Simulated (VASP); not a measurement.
# CdS (P6_3mc) in VASP: further runs, part 2 of 2

VASP 6.6.1.

## Step 3: Elastic constants, PBE

Contents of INCAR:

```
SYSTEM = CdS
ALGO = Normal
EDIFF = 1E-8
ENCUT = 600
GGA = PE
IBRION = 6
ISIF = 3
ISMEAR = -1
LASPH = .True.
LCHARG = .False.
LREAL = .False.
LWAVE = .False.
NBANDS = 26
NELM = 60
NFREE = 2
NSW = 1
POTIM = 0.015
PREC = Accurate
SIGMA = 0.05
```

Contents of KPOINTS:

```
k-points
0
Gamma
  5 5 3
  0 0 0
```

Contents of POSCAR:

```
CdS
1.0
    4.1500000000      0.0000000000      0.0000000000
   -2.0750000000      3.5940054257      0.0000000000
    0.0000000000      0.0000000000      6.7370000000
Cd S
2 2
Direct
    0.6666666667      0.3333333333      0.5000000000
    0.3333333333      0.6666666667      0.0000000000
    0.6666666667      0.3333333333      0.8750000000
    0.3333333333      0.6666666667      0.3750000000
```

Potentials or basis: VASP PAW PBE potentials, release 64 (Cd, S).

The run is started by

```bash
> cat potpaw_PBE.64/Cd/POTCAR potpaw_PBE.64/S/POTCAR > POTCAR
> mpirun -np 1 vasp_std > vasp.out
```

OUTCAR:

```text
SYSTEM = CdS
   EDIFF = 1E-8
   ENCUT = 600
   GGA = PE
   IBRION = 6
   ISIF = 3
   ISMEAR = -1
   LASPH = .True.
   LREAL = .False.
   NELM = 60
   NFREE = 2
   NSW = 1
   POTIM = 0.015
   PREC = Accurate

 ion  position               nearest neighbor table
   1  0.667  0.333  0.500-   3 2.53   4 2.54   4 2.54   4 2.54
   2  0.333  0.667  0.000-   4 2.53   3 2.54   3 2.54   3 2.54
   3  0.667  0.333  0.875-   1 2.53   2 2.54   2 2.54   2 2.54
   4  0.333  0.667  0.375-   2 2.53   1 2.54   1 2.54   1 2.54

  LATTYP: Found a hexagonal cell.
 ALAT       =     4.1500000000
 C/A-ratio  =     1.6233734940

  Lattice vectors:

 A1 = (   4.1500000000,   0.0000000000,   0.0000000000)
 A2 = (  -2.0750000000,   3.5940054257,   0.0000000000)
 A3 = (   0.0000000000,   0.0000000000,   6.7370000000)

Analysis of symmetry for initial positions (statically):
=====================================================================
 Subroutine PRICEL returns:
 Original cell was already a primitive cell.

 Routine SETGRP: Setting up the symmetry group for a
 hexagonal supercell.

 Subroutine GETGRP returns: Found 12 space group operations
 (whereof  6 operations were pure point group operations)
 out of a pool of 24 trial point group operations.

The static configuration has the point symmetry C_3v.
 The point group associated with its full space group is C_6v.

Analysis of symmetry for dynamics (positions and initial velocities):
=====================================================================
 Subroutine PRICEL returns:
 Original cell was already a primitive cell.

 Routine SETGRP: Setting up the symmetry group for a
 hexagonal supercell.

 Subroutine GETGRP returns: Found 12 space group operations
 (whereof  6 operations were pure point group operations)
 out of a pool of 24 trial point group operations.

The dynamic configuration has the point symmetry C_3v.
 The point group associated with its full space group is C_6v.

 Subroutine INISYM returns: Found 12 space group operations
 (whereof  6 operations are pure point group operations),
 and found     1 'primitive' translations

----------------------------------------------------------------------------------------

                                     Primitive cell

  volume of cell :     100.4832

  direct lattice vectors                    reciprocal lattice vectors
     4.150000000  0.000000000  0.000000000     0.240963855  0.139120547  0.000000000
    -2.075000000  3.594005426  0.000000000     0.000000000  0.278241094  0.000000000
[... 129 lines left out ...]
  --------------------------------------------------------------------------------------
  -------------------------------------------------------------------------------------
  Total        1.3799990      1.3799990      1.7616413      0.0000000      0.0000000      0.0000000
  in kB       22.0037130     22.0037130     28.0888968      0.0000000      0.0000000      0.0000000
  external PRESSURE =      24.0321076 kB  Pullay stress =       0.0000000 kB
[... 95 lines left out ...]
  FREE ENERGIE OF THE ION-ELECTRON SYSTEM (eV)
  ---------------------------------------------------
  free  energy   TOTEN  =       -12.2289105574 eV

  energy  without entropy=      -12.2289102721  energy(sigma->0) =      -12.22891041

[... ionic steps 4 to 18 ...]

--------------------------------------- Ionic step       19  -------------------------------------------

 number of electron      36.0000008 magnetization

------------------------ aborting loop because EDIFF is reached ----------------------------------------
[... 71 lines left out ...]
--------------------------------------- Ionic step       21  -------------------------------------------

 number of electron      36.0000009 magnetization

 Free energy of the ion-electron system (eV)
  ---------------------------------------------------
  ext. energy  EPLUGINS =         0.00000000
  ---------------------------------------------------
  free energy    TOTEN  =       -12.25643868 eV

  energy without entropy =      -12.25643832  energy(sigma->0) =      -12.25643850

 E-fermi :   1.8311     XC(G=0):  -9.0836

 val. band max:        1.2105593160   @ k =   0.0000   0.0000   0.0000
 cond. band min:       2.4054736219   @ k =   0.0000   0.0000   0.0000
 fundamental gap:      1.1949143058
 Fermi energy:         1.8311430174

 k-point     1 :       0.0000    0.0000    0.0000
  band No.  band energies     occupation
      1     -11.0872      2.00000
      2     -10.6608      2.00000
      3      -6.4745      2.00000
      4      -6.4434      2.00000
      5      -6.4434      2.00000
      6      -6.3558      2.00000
[... 368 lines left out ...]
  FREE ENERGIE OF THE ION-ELECTRON SYSTEM (eV)
  ---------------------------------------------------
  free  energy   TOTEN  =       -12.2564386775 eV

  energy  without entropy=      -12.2564383181  energy(sigma->0) =      -12.25643850

 INTERNAL STRAIN TENSORS FROM STRAINED CELLS
 ============================================

 INTERNAL STRAIN TENSOR FOR ION    1 for displacements in x,y,z  (eV/Angst):
          X           Y           Z          XY          YZ          ZX
  --------------------------------------------------------------------------------
  x     0.00000    -0.00000     0.00000     5.49234    -0.00000    -4.04451
  y     5.50484    -5.51222     0.00000     0.00001    -3.97709     0.00005
  z    -3.95301    -3.95808     8.52138     0.00016    -0.00106    -0.00001

 INTERNAL STRAIN TENSORS FROM DISPLACED ATOMS
 ============================================

 INTERNAL STRAIN TENSOR FOR ION    1 for displacements in x,y,z  (eV/Angst):
          X           Y           Z          XY          YZ          ZX
  --------------------------------------------------------------------------------
  x     0.00000     0.00000     0.00000     5.48073     0.00000    -4.05527
  y     5.48073    -5.48073     0.00000     0.00000    -4.05527     0.00000
  z    -3.93486    -3.93486     8.41136     0.00000     0.00000     0.00000

 INTERNAL STRAIN TENSOR FOR ION    4 for displacements in x,y,z  (eV/Angst):
          X           Y           Z          XY          YZ          ZX
  --------------------------------------------------------------------------------
  x     0.00000     0.00000     0.00000    -6.77926    -0.00000     4.04425
  y    -6.77926     6.77926     0.00000    -0.00000     4.04425     0.00000
  z     3.93549     3.93549    -8.40076     0.00000     0.00000     0.00000

 Eigenvectors and eigenvalues of the dynamical matrix
 ----------------------------------------------------

   1 f  =    9.084976 THz    57.082590 2PiTHz  303.042191 cm-1    37.572426 meV
             X         Y         Z           dx          dy          dz
      2.075000  1.198002  3.368500    -0.000000   -0.000000    0.134535
     -0.000000  2.396004  0.000000     0.000000    0.000000   -0.134535
      2.075000  1.198002  5.894875    -0.000000   -0.000000   -0.694191
     -0.000000  2.396004  2.526375     0.000000    0.000000    0.694191
[... 71 lines left out ...]
  12 f/i=    0.005311 THz     0.033369 2PiTHz    0.177151 cm-1     0.021964 meV
             X         Y         Z           dx          dy          dz
      2.075000  1.198002  3.368500    -0.000000    0.000000    0.623472
     -0.000000  2.396004  0.000000    -0.000000    0.000000    0.623472
      2.075000  1.198002  5.894875    -0.000000    0.000000    0.333591
     -0.000000  2.396004  2.526375    -0.000000    0.000000    0.333591

--------------------------------------------------------------------------------------------------------

 ELASTIC MODULI CONTR FROM IONIC RELAXATION (kBar)
 Direction    XX          YY          ZZ          XY          YZ          ZX
 --------------------------------------------------------------------------------
 XX        -340.0541    148.8990    204.1666      0.0000      0.0000      0.0000
 YY         148.8990   -340.0541    204.1666     -0.0000     -0.0000     -0.0000
 ZZ         204.1666    204.1666   -436.1274      0.0000     -0.0000      0.0000
 XY           0.0000     -0.0000      0.0000   -244.4766     -0.0000     -0.0000
 YZ          -0.0000     -0.0000     -0.0000     -0.0000   -104.3112      0.0000
 ZX           0.0000     -0.0000      0.0000     -0.0000      0.0000   -104.3113
 --------------------------------------------------------------------------------

 TOTAL ELASTIC MODULI (kBar)
 Direction    XX          YY          ZZ          XY          YZ          ZX
 --------------------------------------------------------------------------------
 XX         834.9582    538.7033    465.5376      0.0000      0.0000      0.0000
 YY         538.7033    834.9582    465.5376     -0.0000     -0.0000     -0.0000
 ZZ         465.5376    465.5376    948.5382      0.0000     -0.0000      0.0000
 XY           0.0000     -0.0000      0.0000    148.1274     -0.0000     -0.0000
 YZ          -0.0000     -0.0000     -0.0000     -0.0000    132.8740      0.0000
 ZX           0.0000     -0.0000      0.0000     -0.0000      0.0000    132.8740
 --------------------------------------------------------------------------------
```

OSZICAR:

```text
N       E                     dE             d eps       ncg     rms          rms(c)
DAV:   1     0.267011888443E+03    0.26701E+03   -0.18908E+04   520   0.142E+03
DAV:   2     0.172928613678E+01   -0.26528E+03   -0.25442E+03   572   0.336E+02
DAV:   3    -0.131805579605E+02   -0.14910E+02   -0.14812E+02   622   0.790E+01
[... 293 lines left out ...]
DAV:   5    -0.122564386300E+02    0.25560E-05   -0.50088E-05   630   0.412E-02    0.207E-02
DAV:   6    -0.122564386994E+02   -0.69386E-07   -0.23599E-06   736   0.116E-02    0.125E-02
DAV:   7    -0.122564386798E+02    0.19647E-07   -0.18415E-07   768   0.307E-03    0.563E-03
DAV:   8    -0.122564386792E+02    0.62937E-09   -0.13060E-07   706   0.187E-03    0.100E-03
DAV:   9    -0.122564386775E+02    0.16689E-08   -0.14811E-08   570   0.753E-04
  21 F= -.12256439E+02 E0= -.12256438E+02  d E =-.359418E-06
```

stdout:

```text
POSCAR found type information on POSCAR CdS
 POSCAR found :  2 types and       4 ions
 scaLAPACK will be used
 LDA part: xc-table for (Slater+PW92), standard interpolation
 POSCAR, INCAR and KPOINTS ok, starting setup
 FFT: planning ... GRIDC
 FFT: planning ... GRID_SOFT
 FFT: planning ... GRID
 WAVECAR not read
 entering main loop
 Found     4 degrees of freedom:
 Adding 6 more for cell shape distortion
 Finite differences POTIM= 0.01500 DOF=  10
 bond charge predicted
 Finite differences progress:
 bond charge predicted
 Finite differences progress:
 bond charge predicted
 Finite differences progress:
 bond charge predicted
 Finite differences progress:
 bond charge predicted
 Finite differences progress:
 bond charge predicted
 Finite differences progress:
 bond charge predicted
 Finite differences progress:
 bond charge predicted
 Finite differences progress:
 bond charge predicted
 Finite differences progress:
 bond charge predicted
 Finite differences progress:
 bond charge predicted
 Finite differences progress:
 bond charge predicted
 Finite differences progress:
 bond charge predicted
 Finite differences progress:
 bond charge predicted
 Finite differences progress:
 bond charge predicted
 Finite differences progress:
 bond charge predicted
 Finite differences progress:
 bond charge predicted
 Finite differences progress:
 bond charge predicted
 Finite differences progress:
 bond charge predicted
 Finite differences progress:
 bond charge predicted
 Finite differences progress:
```

Wall time 9.2 min (1 thread of Intel Xeon 6975P-C (Granite Rapids), shared host); peak memory 0.41 GiB.

What came out:

- Voigt bulk modulus: 64 GPa
- Highest phonon frequency at Γ, LO-TO splitting left out: 303 cm⁻¹

Phonon frequencies in cm⁻¹ (negative: imaginary):
| q point | frequencies |
| --- | --- |
| (0.000, 0.000, 0.000) | 0 0 0 37 37 136 234 234 237 248 248 303 |

Elastic tensor in Voigt notation (GPa, in the Cartesian axes of the cell as first typed):
```
86 56 49  0  0  0
56 86 49  0  0  0
49 49 98  0  0  0
 0  0  0 13  0  0
 0  0  0  0 13  0
 0  0  0  0  0 15
```

Clamped-ion elastic tensor (GPa):
```
120  41  29   0   0   0
 41 120  29   0   0   0
 29  29 141   0   0   0
  0   0   0  24   0   0
  0   0   0   0  24   0
  0   0   0   0   0  39
```

Pressure term: the pressures along x, y and z are 2.2, 2.2 and 2.8 GPa, from the first "in kB" line of OUTCAR. With IBRION = 6, VASP's tables follow a convention in which the nine constants of the upper-left block (C11, C12, …, C33) lack the cell's pressure, while stability, moduli and sound speeds follow from the slopes of stress against strain, which include it. So each of those nine had the mean of the pressures along its two axes added, and the others, such as C44, are unchanged. For a stress that isn't hydrostatic this is approximate, and the constants may still be off by about 0.61 GPa. That makes C11 86 GPa in place of 83, and the Voigt bulk modulus 64 GPa in place of 62. The table in the OUTCAR excerpt is as VASP printed it.

Caveat: the cell is under stress, which shifts elastic constants.
